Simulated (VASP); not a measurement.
# Ta2O5 (C2/c) in VASP: single point with LDA

Aim: the single point of Ta2O5 with LDA.

All numbers are computed with VASP 6.6.1; they aren't measurements. Logs are shortened: lines on timing, memory, paths and dates and some standing lists are left out, and cuts for length are marked.

## Step 1: The cell of the first run

Symmetry: C2/c, No. 15, monoclinic system. Conventional cell: a = 12.735 Å, b = 4.820 Å, c = 5.474 Å, α = 90.00°, β = 104.19°, γ = 90.00°. Within 2.4 Å of Ta (site symmetry 1) lie 6 O at 1.83 to 2.12 Å. O (site symmetry 2) has 2 Ta at 1.90 Å within 2.5 Å. O (site symmetry 1) has 2 Ta at 1.83 to 1.97 Å within 2.4 Å. Within 3.1 Å of O (site symmetry 1) lie 3 Ta at 1.98 to 2.12 Å and 12 O at 2.61 to 3.07 Å.

## Step 2: Single point, LDA

The input, INCAR:

```
PREC = Accurate
ENCUT = 700
EDIFF = 1E-6
ISMEAR = 0
SIGMA = 0.02
LREAL = F
LASPH = T
NELM = 120
ALGO = Normal
ISIF = 2
LWAVE = F
LCHARG = F
GGA = CA
NBANDS = 69
GGA_COMPAT = F
```

The input, KPOINTS:

```
Automatic mesh
0
Gamma
  6 6 4
```

The input, POSCAR:

```
Ta2O5
1.0
    6.3675696675     -2.4098758281      0.0086725057
    6.3675696675      2.4098758281      0.0086725057
   -1.3493223928      0.0000000000      5.3045980836
Ta O
4 10
Direct
    0.8959010502      0.3841561817      0.7658601935
    0.6158438183      0.1040989498      0.7341398065
    0.1040989498      0.6158438183      0.2341398065
    0.3841561817      0.8959010502      0.2658601935
    0.9024893306      0.0975106694      0.7500000000
    0.0975106694      0.9024893306      0.2500000000
    0.3358275993      0.4446637088      0.5274423468
    0.5553362912      0.6641724007     -0.0274423468
    0.6641724007      0.5553362912      0.4725576532
    0.4446637088      0.3358275993      1.0274423468
    0.8666954333      0.7219785627      0.8719160027
    0.2780214373      0.1333045667      0.6280839973
    0.1333045667      0.2780214373      0.1280839973
    0.7219785627      0.8666954333      0.3719160027
```

Potentials or basis: VASP PAW LDA potentials, release 64 (Ta_sv_GW, O).

On the command line:

```console
> cat potpaw_LDA.64/Ta_sv_GW/POTCAR potpaw_LDA.64/O/POTCAR > POTCAR
> mpirun -np 1 vasp_std > vasp.out
```

OUTCAR:

```text
PREC = Accurate
   ENCUT = 700
   EDIFF = 1E-6
   ISMEAR = 0
   LREAL = F
   LASPH = T
   NELM = 120
   ISIF = 2
   GGA = CA

 ion  position               nearest neighbor table
   1  0.896  0.384  0.766-   9 1.83   5 1.90   8 1.97  12 1.98  11 2.10  13 2.12   3 3.30
   2  0.616  0.104  0.734-  10 1.83   5 1.90   7 1.97  11 1.98  12 2.10  14 2.12   4 3.30
   3  0.104  0.616  0.234-   7 1.83   6 1.90  10 1.97  14 1.98  13 2.10  11 2.12   1 3.30
   4  0.384  0.896  0.266-   8 1.83   6 1.90   9 1.97  13 1.98  14 2.10  12 2.12   2 3.30
   5  0.902  0.098  0.750-   1 1.90   2 1.90
   6  0.098  0.902  0.250-   3 1.90   4 1.90
   7  0.336  0.445  0.527-   3 1.83   2 1.97
   8  0.555  0.664  0.973-   4 1.83   1 1.97
   9  0.664  0.555  0.473-   1 1.83   4 1.97
  10  0.445  0.336  0.027-   2 1.83   3 1.97
  11  0.867  0.722  0.872-   2 1.98   1 2.10   3 2.12
  12  0.278  0.133  0.628-   1 1.98   2 2.10   4 2.12
  13  0.133  0.278  0.128-   4 1.98   3 2.10   1 2.12
  14  0.722  0.867  0.372-   3 1.98   4 2.10   2 2.12

  LATTYP: Found a base centered monoclinic cell.
 ALAT       =    12.7351511468
 B/A-ratio  =     0.3784604989
 C/A-ratio  =     0.4297963096
 COS(beta)  =    -0.2451979992

  Lattice vectors:

 A1 = (   6.3675696675,  -2.4098758281,   0.0086725057)
 A2 = (   6.3675696675,   2.4098758281,   0.0086725057)
 A3 = (  -1.3493223928,   0.0000000000,   5.3045980836)

Analysis of symmetry for initial positions (statically):
=====================================================================
 Subroutine PRICEL returns:
 Original cell was already a primitive cell.

 Routine SETGRP: Setting up the symmetry group for a
 base centered monoclinic supercell.

 Subroutine GETGRP returns: Found  4 space group operations
 (whereof  2 operations were pure point group operations)
 out of a pool of  4 trial point group operations.

The static configuration has the point symmetry S_2 .
 The point group associated with its full space group is C_2h.

Analysis of symmetry for dynamics (positions and initial velocities):
=====================================================================
 Subroutine PRICEL returns:
 Original cell was already a primitive cell.

 Routine SETGRP: Setting up the symmetry group for a
 base centered monoclinic supercell.

[... 141 lines left out ...]
   NUPDOWN=      -1.0000    fix difference up-down
   EMIN   =  10.00;   EMAX   =-10.00  energy-range for DOS
   EFERMI =   0.00;   METHOD = LEGACY
   ISMEAR =     0;   SIGMA  =   0.02  broadening in eV -4-tet -1-fermi 0-gaus
   EFERMI_NEDOS =   21; number of points for ismear=-14 and -15
   IALGO  =     38    algorithm
   IMIX   =      4    mixing-type and parameters
     AMIX     =   0.40;   BMIX     =  1.00
     AMIX_MAG =   1.60;   BMIX_MAG =  1.00
  volume/ion in A,a.u.               =      11.63        78.50
  Fermi-wavevector in a.u.,A,eV,Ry     =   1.445042  2.730733 28.410949  2.088146
  Thomas-Fermi vector in A             =   2.563268
   LORBIT       =      0    0 simple, 1 ext, 2 COOP (PROOUT), +10 PAW based schemes
   GGA     = CA    functional components
   LHFCALC =     F    Hartree Fock is set to
   AEXX    =    0.0000 exact exchange contribution
   IVDW    =     0    specifies the selected vdW correction
   LEPSILON=     F    determine dielectric tensor
   LRPA    =     F    only Hartree local field effects (RPA)
 non-spin polarized calculation
 Gauss-broadening in eV      SIGMA  =   0.02
  energy-cutoff  :      700.00
  volume of cell :      162.86
 maximum number of plane-waves:      6886
   NGX = 29   NGY = 29   NGZ = 23

 number of electron     111.9999993 magnetization

 Free energy of the ion-electron system (eV)
  ---------------------------------------------------
  ext. energy  EPLUGINS =         0.00000000
  ---------------------------------------------------
  free energy    TOTEN  =      -158.99665649 eV

  energy without entropy =     -158.99665649  energy(sigma->0) =     -158.99665649

 E-fermi :   4.0842     XC(G=0): -11.8676

 val. band max:        3.8984433518   @ k =   0.0000   0.0000   0.0000
 cond. band min:       7.0760271816   @ k =  -0.3333   0.1667  -0.0000
 fundamental gap:      3.1775838299
 Fermi energy:         4.0841823184

 k-point     1 :       0.0000    0.0000    0.0000
  band No.  band energies     occupation
      1     -62.9109      2.00000
      2     -62.9024      2.00000
      3     -62.9021      2.00000
      4     -62.9014      2.00000
      5     -29.9112      2.00000
      6     -29.9084      2.00000
[... 1693 lines left out ...]
     67      10.0805      0.00000
     68      10.2152      0.00000

 [... further k-points ...]

 [bands above 68 left out]

------------------------ aborting loop because EDIFF is reached ----------------------------------------

  FORCE on cell =-STRESS in cart. coord.  units (eV):
  Direction    XX          YY          ZZ          XY          YZ          ZX
  --------------------------------------------------------------------------------------
  -------------------------------------------------------------------------------------
  Total        0.9291053      0.8891529      1.1508766      0.0000000      0.0000000     -0.1018968
  in kB        9.1405905      8.7475363     11.3223889      0.0000000      0.0000000     -1.0024669
  external PRESSURE =       9.7368386 kB  Pullay stress =       0.0000000 kB

 VOLUME and BASIS-vectors are now :
 -----------------------------------------------------------------------------
  energy-cutoff  :      700.00
  volume of cell :      162.86
      direct lattice vectors                 reciprocal lattice vectors
     6.367569667 -2.409875828  0.008672506     0.078495700 -0.207479570  0.019966830
     6.367569667  2.409875828  0.008672506     0.078495700  0.207479570  0.019966830
    -1.349322393  0.000000000  5.304598084    -0.000256666  0.000000000  0.188450408

 POSITION                                       TOTAL-FORCE (eV/Angst)
 -----------------------------------------------------------------------------------
      7.11746     -1.23324      4.07368         0.058521     -0.067494      0.098563
      3.59369     -1.23324      3.90056        -0.058521     -0.067494     -0.098563
      4.26836      1.23324      1.24826        -0.058521      0.067494     -0.098563
      7.79212      1.23324      1.42138         0.058521      0.067494      0.098563
      5.35558     -1.93990      3.98712        -0.000000     -0.081386      0.000000
      6.03024      1.93990      1.33482        -0.000000      0.081386      0.000000
      4.25814      0.26228      2.80464         0.016118     -0.046775      0.111206
      6.45301      0.26228      5.16960        -0.016118     -0.046775     -0.111206
      7.12767     -0.26228      2.51730        -0.016118      0.046775     -0.111206
      4.93280     -0.26228      0.15234         0.016118      0.046775      0.111206
      8.93950     -0.34875      4.63894        -0.015634     -0.026111      0.005657
      1.77166     -0.34875      3.33530         0.015634     -0.026111     -0.005657
      2.44632      0.34875      0.68300         0.015634      0.026111     -0.005657
      9.61416      0.34875      1.98664        -0.015634      0.026111      0.005657
 -----------------------------------------------------------------------------------
    total drift:                               -0.000000     -0.000000      0.000000

  FREE ENERGIE OF THE ION-ELECTRON SYSTEM (eV)
  ---------------------------------------------------
  free  energy   TOTEN  =      -158.9966564946 eV

  energy  without entropy=     -158.9966564946  energy(sigma->0) =     -158.99665649
```

stdout:

```text
POSCAR found type information on POSCAR TaO
 POSCAR found :  2 types and      14 ions
 scaLAPACK will be used
 LDA part: xc-table for (Slater(with rela. corr.)+CA(PZ))
 , standard interpolation
 POSCAR, INCAR and KPOINTS ok, starting setup
 FFT: planning ... GRIDC
 FFT: planning ... GRID_SOFT
 FFT: planning ... GRID
 WAVECAR not read
 entering main loop
```

Wall time 13 min (1 thread of Intel Xeon 6975P-C (Granite Rapids), shared host); peak memory 0.71 GiB.

Results:

```
Free energy            : -158.9967 eV
Pressure               : 1.0 GPa
Largest force          : 0.133 eV/Å
Band gap on the k mesh : 3.18 eV (least direct gap 3.38 eV)
```

Forces on the atoms (eV/Å):
```
Ta   0.059 -0.067  0.099
Ta  -0.059 -0.067 -0.099
Ta  -0.059  0.067 -0.099
Ta   0.059  0.067  0.099
O    0.000 -0.081  0.000
O    0.000  0.081  0.000
O    0.016 -0.047  0.111
O   -0.016 -0.047 -0.111
O   -0.016  0.047 -0.111
O    0.016  0.047  0.111
O   -0.016 -0.026  0.006
O    0.016 -0.026 -0.006
O    0.016  0.026 -0.006
O   -0.016  0.026  0.006
```

Caveat: spin-orbit coupling is left out, which moves the levels of the heavy elements. A k mesh can miss the band edges.
